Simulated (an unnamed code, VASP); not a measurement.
## Two plane-wave programs on CsPbBr3

```
CELL_PARAMETERS angstrom
5.87000 0.00000 0.00000
0.00000 5.87000 0.00000
0.00000 0.00000 5.87000
ATOMIC_POSITIONS crystal
Pb 0.50000 0.50000 0.50000
Cs 0.00000 0.00000 0.00000
Br 0.50000 0.50000 0.00000
Br 0.50000 0.00000 0.50000
Br 0.00000 0.50000 0.50000
```

Alike in both runs: task relaxation of cell and atoms; functional r2SCAN; k mesh 5 × 5 × 5; occupations fermi-dirac, width 0.05 eV; no spin polarisation.

```csv
,VASP,unnamed code
version,VASP 6.6.1,unnamed code
potentials or method,"VASP PAW PBE potentials, release 64 (Pb_d, Cs_sv, Br)",unnamed-code PAW
plane-wave cutoff (eV),600,500
valence electrons in the cell,44,44
```

|  | VASP | unnamed code | unnamed code less VASP |
| --- | --- | --- | --- |
| gap on the k mesh at the Fermi level, each at its own relaxed structure (eV) | 3.05 | 3.04 | -0.011 |
| relaxed volume (Å³/atom) | 41.81 | 41.76 | -0.048 |
| relaxed length of the cell vector where the two differ most in proportion (Å) | 5.935 | 5.932 | -0.0023 |

VASP's potentials were made for PBE, not for r2SCAN.

Spin-orbit coupling is off throughout. Noted on the unnamed code's run: odd divisions of the mesh miss points on the zone boundary, where band edges often lie, so the gap on the mesh can be too wide; the plane-wave basis is chosen anew once the cell has moved, so the energies of steps on either side of that aren't comparable.

Time and hardware:

- unnamed code: 43 s of wall time on 2 threads of an Intel Xeon at 2.5 GHz (Skylake/Cascade Lake), started by `dft run input.yaml --threads 2 --pin off --max-ram 5632MiB --backend cpu --events-out ev --progress --plain --runs-dir out`.

Each run was timed once on a shared host, so it is rough. The unnamed code's time covers its whole relaxation, of 4 steps. The unnamed code was a development build. These times show the scale of the cost.
